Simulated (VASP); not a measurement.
# GeW (Pm-3m) in VASP: single point with PBE

Aim: the single point of GeW with PBE.

All numbers are computed with VASP 6.6.1; they aren't measurements. Logs are shortened: lines on timing, memory, paths and dates and some standing lists are left out, and cuts for length are marked.

## (1) The cell of the first run

It takes space group Pm-3m (No. 221, cubic). The conventional cell has a = 3.135 Å, b = 3.135 Å, c = 3.135 Å, α = 90.00°, β = 90.00°, γ = 90.00°. Ge (site symmetry m-3m) has 8 W at 2.71 Å and 6 Ge at 3.13 Å within 3.6 Å. W (site symmetry m-3m) has 8 Ge at 2.71 Å and 6 W at 3.13 Å within 3.6 Å.

The cell was generated, and may not be a known phase.

## (2) Single point, PBE

INCAR

```
PREC     = Accurate       # precision mode
ENCUT    = 500            # plane-wave cutoff, eV
EDIFF    = 1E-6           # SCF threshold, eV
ISMEAR   = 0              # smearing method
SIGMA    = 0.1            # smearing width, eV
LREAL    = F              # projectors in reciprocal space
LASPH    = T              # aspherical terms in the spheres
NELM     = 120            # most SCF steps
ALGO     = Normal         # electronic algorithm
ISIF     = 2              # what is computed and relaxed
LWAVE    = F              # write WAVECAR
LCHARG   = F              # write CHGCAR
GGA      = PE             # functional
NBANDS   = 21             # bands
GGA_COMPAT= F
```

KPOINTS

```
Automatic mesh
0
Gamma
  18 18 18
```

POSCAR

```
GeW
1.0
    3.1347171832      0.0000000000      0.0000000000
    0.0000000000      3.1347171832      0.0000000000
    0.0000000000      0.0000000000      3.1347171832
Ge W
1 1
Direct
    0.0000000000      0.0000000000      0.0000000000
    0.5000000000      0.5000000000      0.5000000000
```

Potentials or basis: VASP PAW PBE potentials, release 64 (Ge_d, W_sv).

The run is started by

```console
$ cat potpaw_PBE.64/Ge_d/POTCAR potpaw_PBE.64/W_sv/POTCAR > POTCAR
$ mpirun -np 1 vasp_std > vasp.out
```

OUTCAR:

```text
PREC = Accurate
   ENCUT = 500
   EDIFF = 1E-6
   ISMEAR = 0
   LREAL = F
   LASPH = T
   NELM = 120
   ISIF = 2
   GGA = PE

 ion  position               nearest neighbor table
   1  0.000  0.000  0.000-   2 2.71   2 2.71   2 2.71   2 2.71   2 2.71   2 2.71   2 2.71   2 2.71

   2  0.500  0.500  0.500-   1 2.71   1 2.71   1 2.71   1 2.71   1 2.71   1 2.71   1 2.71   1 2.71

  LATTYP: Found a simple cubic cell.
 ALAT       =     3.1347171832

  Lattice vectors:

 A1 = (   3.1347171832,   0.0000000000,   0.0000000000)
 A2 = (   0.0000000000,   3.1347171832,   0.0000000000)
 A3 = (   0.0000000000,   0.0000000000,   3.1347171832)

Analysis of symmetry for initial positions (statically):
=====================================================================
 Subroutine PRICEL returns:
 Original cell was already a primitive cell.

 Routine SETGRP: Setting up the symmetry group for a
 simple cubic supercell.

 Subroutine GETGRP returns: Found 48 space group operations
 (whereof 48 operations were pure point group operations)
 out of a pool of 48 trial point group operations.

The static configuration has the point symmetry O_h .

Analysis of symmetry for dynamics (positions and initial velocities):
=====================================================================
 Subroutine PRICEL returns:
 Original cell was already a primitive cell.

 Routine SETGRP: Setting up the symmetry group for a
 simple cubic supercell.

 Subroutine GETGRP returns: Found 48 space group operations
 (whereof 48 operations were pure point group operations)
 out of a pool of 48 trial point group operations.

The dynamic configuration has the point symmetry O_h .

 Subroutine INISYM returns: Found 48 space group operations
 (whereof 48 operations are pure point group operations),
 and found     1 'primitive' translations

----------------------------------------------------------------------------------------

                                     Primitive cell

  volume of cell :      30.8031

  direct lattice vectors                    reciprocal lattice vectors
     3.134717183  0.000000000  0.000000000     0.319008045  0.000000000  0.000000000
     0.000000000  3.134717183  0.000000000     0.000000000  0.319008045  0.000000000
     0.000000000  0.000000000  3.134717183     0.000000000  0.000000000  0.319008045

  length of vectors
     3.134717183  3.134717183  3.134717183     0.319008045  0.319008045  0.319008045

  position of ions in fractional coordinates (direct lattice)
     0.000000000  0.000000000  0.000000000
     0.500000000  0.500000000  0.500000000

  ion indices of the primitive-cell ions
   primitive index   ion index
                 1           1
                 2           2

----------------------------------------------------------------------------------------

 KPOINTS: Automatic mesh

Automatic generation of k-mesh.
 Grid dimensions read from file:
 generate k-points for:   18   18   18

 Generating k-lattice:

  Cartesian coordinates                     Fractional coordinates (reciprocal lattice)
     0.017722669  0.000000000  0.000000000     0.055555556  0.000000000  0.000000000
     0.000000000  0.017722669  0.000000000     0.000000000  0.055555556  0.000000000
     0.000000000  0.000000000  0.017722669     0.000000000  0.000000000  0.055555556

  Length of vectors
     0.017722669  0.017722669  0.017722669

  Shift w.r.t. Gamma in fractional coordinates (k-lattice)
     0.000000000  0.000000000  0.000000000

 Subroutine IBZKPT returns following result:
 ===========================================

 Found    220 irreducible k-points:

 Following reciprocal coordinates:
            Coordinates               Weight
  0.000000  0.000000  0.000000      1.000000
  0.055556  0.000000  0.000000      6.000000
  0.111111  0.000000  0.000000      6.000000
  0.166667  0.000000  0.000000      6.000000
  0.222222  0.000000  0.000000      6.000000
  0.277778  0.000000  0.000000      6.000000
[... 16 lines left out ...]
  0.277778  0.111111  0.000000     24.000000
  0.333333  0.111111  0.000000     24.000000
 [... further k-points ...]
   k-points           NKPTS =    220   k-points in BZ     NKDIM =    220   number of bands    NBANDS=     21
   number of dos      NEDOS =    301   number of ions     NIONS =      2
   total plane-waves  NPLWV =  13824
   dimension x,y,z NGX =    24 NGY =   24 NGZ =   24
   dimension x,y,z NGXF=    48 NGYF=   48 NGZF=   48
   ions per type =               1   1
   NGX,Y,Z   is equivalent  to a cutoff of  12.73, 12.73, 12.73 a.u.
   NGXF,Y,Z  is equivalent  to a cutoff of  25.46, 25.46, 25.46 a.u.
 SYSTEM =  unknown system
   PREC   = accura    normal or accurate (medium, high low for compatibility)
   ISTART =      0    job   : 0-new  1-cont  2-samecut
   ICHARG =      2    charge: 1-file 2-atom 10-const
   ISPIN  =      1    spin polarized calculation?
   LNONCOLLINEAR =      F non collinear calculations
   LSORBIT =      F    spin-orbit coupling
   LASPH  =      T    aspherical Exc in radial PAW
   ENCUT  =  500.0 eV  36.75 Ry    6.06 a.u.   5.72  5.72  5.72*2*pi/ulx,y,z
   NELM   =    120;   NELMIN=  2; NELMDL= -5     # of ELM steps
   EDIFF  = 0.1E-05   stopping-criterion for ELM
   LREAL  =      F    real-space projection
   EDIFFG = 0.1E-04   stopping-criterion for IOM
   NSW    =      0    number of steps for IOM
   IBRION =     -1    ionic relax: 0-MD 1-quasi-New 2-CG
   NFREE  =      0    steps in history (QN), initial steepest desc. (CG)
   ISIF   =      2    stress and relaxation
   ISYM   =      2    0-nonsym 1-usesym 2-fastsym
   POTIM  = 0.5000    time-step for ionic-motion
   TEBEG  =    0.0;   TEEND  =   0.0 temperature during run
   PSTRESS=    0.0 pullay stress
   NELECT =      28.0000    total number of electrons
   NUPDOWN=      -1.0000    fix difference up-down
   EMIN   =  10.00;   EMAX   =-10.00  energy-range for DOS
   EFERMI =   0.00;   METHOD = LEGACY
   ISMEAR =     0;   SIGMA  =   0.10  broadening in eV -4-tet -1-fermi 0-gaus
   EFERMI_NEDOS =   21; number of points for ismear=-14 and -15
   IALGO  =     38    algorithm
   IMIX   =      4    mixing-type and parameters
     AMIX     =   0.40;   BMIX     =  1.00
     AMIX_MAG =   1.60;   BMIX_MAG =  1.00
  volume/ion in A,a.u.               =      15.40       103.93
  Fermi-wavevector in a.u.,A,eV,Ry     =   1.585851  2.996825 34.217625  2.514925
  Thomas-Fermi vector in A             =   2.685253
   LORBIT       =      0    0 simple, 1 ext, 2 COOP (PROOUT), +10 PAW based schemes
   GGA     = PE    functional components
   LHFCALC =     F    Hartree Fock is set to
   AEXX    =    0.0000 exact exchange contribution
   IVDW    =     0    specifies the selected vdW correction
   LEPSILON=     F    determine dielectric tensor
   LRPA    =     F    only Hartree local field effects (RPA)
 non-spin polarized calculation
 Gauss-broadening in eV      SIGMA  =   0.10
  energy-cutoff  :      500.00
  volume of cell :       30.80
 maximum number of plane-waves:       804
 NGX is ok and might be reduce to    24

 number of electron      28.0000031 magnetization

 Free energy of the ion-electron system (eV)
  ---------------------------------------------------
  ext. energy  EPLUGINS =         0.00000000
  ---------------------------------------------------
  free energy    TOTEN  =       -16.63276522 eV

  energy without entropy =      -16.62265447  energy(sigma->0) =      -16.62770985

 E-fermi :  10.2797     XC(G=0): -13.1101

 val. band max:       10.2716117127   @ k =   0.4444   0.2222   0.2222
 cond. band min:      10.2852623098   @ k =   0.4444   0.3889   0.0556
 fundamental gap:      0.0136505971
 Fermi energy:        10.2797013309

 k-point     1 :       0.0000    0.0000    0.0000
  band No.  band energies     occupation
      1     -63.7645      2.00000
      2     -27.8786      2.00000
      3     -27.8786      2.00000
      4     -27.8786      2.00000
      5     -14.0902      2.00000
      6     -14.0902      2.00000
[... 13 lines left out ...]
     20      22.2673      0.00000
     21      22.2673      0.00000

 k-point     2 :       0.0556    0.0000    0.0000
  band No.  band energies     occupation
      1     -63.7642      2.00000
      2     -27.8867      2.00000
      3     -27.8779      2.00000
      4     -27.8779      2.00000
      5     -14.0900      2.00000
      6     -14.0881      2.00000
[... 13 lines left out ...]
     20      21.9645      0.00000
     21      22.4161      0.00000

 k-point     3 :       0.1111    0.0000    0.0000
  band No.  band energies     occupation
      1     -63.7634      2.00000
      2     -27.9100      2.00000
      3     -27.8760      2.00000
      4     -27.8760      2.00000
      5     -14.0894      2.00000
      6     -14.0820      2.00000
[... 13 lines left out ...]
     20      21.2549      0.00000
     21      22.8952      0.00000

 k-point     4 :       0.1667    0.0000    0.0000
  band No.  band energies     occupation
      1     -63.7620      2.00000
      2     -27.9455      2.00000
      3     -27.8732      2.00000
      4     -27.8732      2.00000
      5     -14.0884      2.00000
      6     -14.0726      2.00000
[... 13 lines left out ...]
     20      20.4099      0.00000
     21      23.7609      0.00000

 k-point     5 :       0.2222    0.0000    0.0000
  band No.  band energies     occupation
      1     -63.7604      2.00000
      2     -27.9888      2.00000
      3     -27.8696      2.00000
      4     -27.8696      2.00000
      5     -14.0873      2.00000
      6     -14.0612      2.00000
[... 13 lines left out ...]
     20      19.5721      0.00000
     21      24.9642      0.00000

 k-point     6 :       0.2778    0.0000    0.0000
  band No.  band energies     occupation
      1     -63.7586      2.00000
      2     -28.0345      2.00000
      3     -27.8659      2.00000
      4     -27.8659      2.00000
      5     -14.0860      2.00000
      6     -14.0489      2.00000
[... 13 lines left out ...]
     20      19.4646      0.00000
     21      24.6224      0.00000

 k-point     7 :       0.3333    0.0000    0.0000
  band No.  band energies     occupation
      1     -63.7570      2.00000
      2     -28.0771      2.00000
      3     -27.8623      2.00000
      4     -27.8623      2.00000
      5     -14.0849      2.00000
      6     -14.0482      2.00000
[... 13 lines left out ...]
     20      19.5790      0.00000
     21      23.4623      0.00000
[... 291 lines left out ...]
      1     -63.7622      2.00000
      2     -27.9090      2.00000
      3     -27.9055      2.00000
      4     -27.8735      2.00000
      5     -14.0850      2.00000
      6     -14.0775      2.00000
[... 13 lines left out ...]
     20      21.3552      0.00000
     21      22.5642      0.00000

 k-point    21 :       0.1667    0.1111    0.0000
  band No.  band energies     occupation
      1     -63.7609      2.00000
      2     -27.9426      2.00000
      3     -27.9040      2.00000
      4     -27.8705      2.00000
      5     -14.0831      2.00000
      6     -14.0692      2.00000
[... 13 lines left out ...]
     20      21.0149      0.00000
     21      23.1852      0.00000

 k-point    22 :       0.2222    0.1111    0.0000
  band No.  band energies     occupation
      1     -63.7592      2.00000
      2     -27.9856      2.00000
      3     -27.9002      2.00000
      4     -27.8670      2.00000
      5     -14.0817      2.00000
      6     -14.0582      2.00000
[... 13 lines left out ...]
     20      20.8400      0.00000
     21      24.1916      0.00000

 k-point    23 :       0.2778    0.1111    0.0000
  band No.  band energies     occupation
      1     -63.7574      2.00000
      2     -28.0309      2.00000
      3     -27.8961      2.00000
      4     -27.8631      2.00000
      5     -14.0805      2.00000
      6     -14.0500      2.00000
[... 13 lines left out ...]
     20      20.9837      0.00000
     21      23.0874      0.00000

 k-point    24 :       0.3333    0.1111    0.0000
  band No.  band energies     occupation
      1     -63.7558      2.00000
      2     -28.0732      2.00000
      3     -27.8923      2.00000
      4     -27.8595      2.00000
      5     -14.0794      2.00000
      6     -14.0523      2.00000
[... 13 lines left out ...]
     20      21.1505      0.00000
     21      21.7663      0.00000

 [... further k-points ...]

------------------------ aborting loop because EDIFF is reached ----------------------------------------

  FORCE on cell =-STRESS in cart. coord.  units (eV):
  Direction    XX          YY          ZZ          XY          YZ          ZX
  --------------------------------------------------------------------------------------
  -------------------------------------------------------------------------------------
  Total        0.0498246      0.0498246      0.0498246      0.0000000      0.0000000     -0.0000000
  in kB        2.5915466      2.5915466      2.5915466      0.0000000      0.0000000     -0.0000000
  external PRESSURE =       2.5915466 kB  Pullay stress =       0.0000000 kB

 VOLUME and BASIS-vectors are now :
 -----------------------------------------------------------------------------
  energy-cutoff  :      500.00
  volume of cell :       30.80
      direct lattice vectors                 reciprocal lattice vectors
     3.134717183  0.000000000  0.000000000     0.319008045  0.000000000  0.000000000
     0.000000000  3.134717183  0.000000000     0.000000000  0.319008045  0.000000000
     0.000000000  0.000000000  3.134717183     0.000000000  0.000000000  0.319008045

 POSITION                                       TOTAL-FORCE (eV/Angst)
 -----------------------------------------------------------------------------------
      0.00000      0.00000      0.00000         0.000000      0.000000      0.000000
      1.56736      1.56736      1.56736         0.000000      0.000000      0.000000
 -----------------------------------------------------------------------------------
    total drift:                                0.000000      0.000000     -0.000000

  FREE ENERGIE OF THE ION-ELECTRON SYSTEM (eV)
  ---------------------------------------------------
  free  energy   TOTEN  =       -16.6327652246 eV

  energy  without entropy=      -16.6226544690  energy(sigma->0) =      -16.62770985
```

Wall time 84 s (1 thread of Intel Xeon 8481C, shared host); peak memory 0.24 GiB.

Results:

- Free energy: -16.6328 eV
- Pressure: 0.3 GPa
- Band gap on the k mesh: zero (bands 14 and 15 overlap by 4.24 eV)

Levels at points of the mesh, in eV from the Fermi level:
| k point | band 11 | band 12 | band 13 | band 14 | band 15 | band 16 | band 17 | band 18 |
| --- | --- | --- | --- | --- | --- | --- | --- | --- |
| (0.00, 0.00, 0.00) | -3.29 | -3.29 | 1.56 | 1.56 | 1.56 | 2.23 | 2.23 | 2.23 |
| (0.50, 0.00, 0.00) | -7.82 | -2.51 | -1.85 | -1.85 | 1.80 | 3.33 | 7.01 | 8.93 |
| (0.50, 0.50, 0.00) | -3.68 | -3.68 | -3.33 | -0.22 | -0.22 | 3.38 | 3.74 | 5.07 |
| (0.50, 0.50, 0.50) | -5.81 | -5.81 | -5.26 | 3.53 | 3.53 | 3.58 | 3.58 | 3.58 |

Caveat: spin-orbit coupling is left out, which moves the levels of the heavy elements.
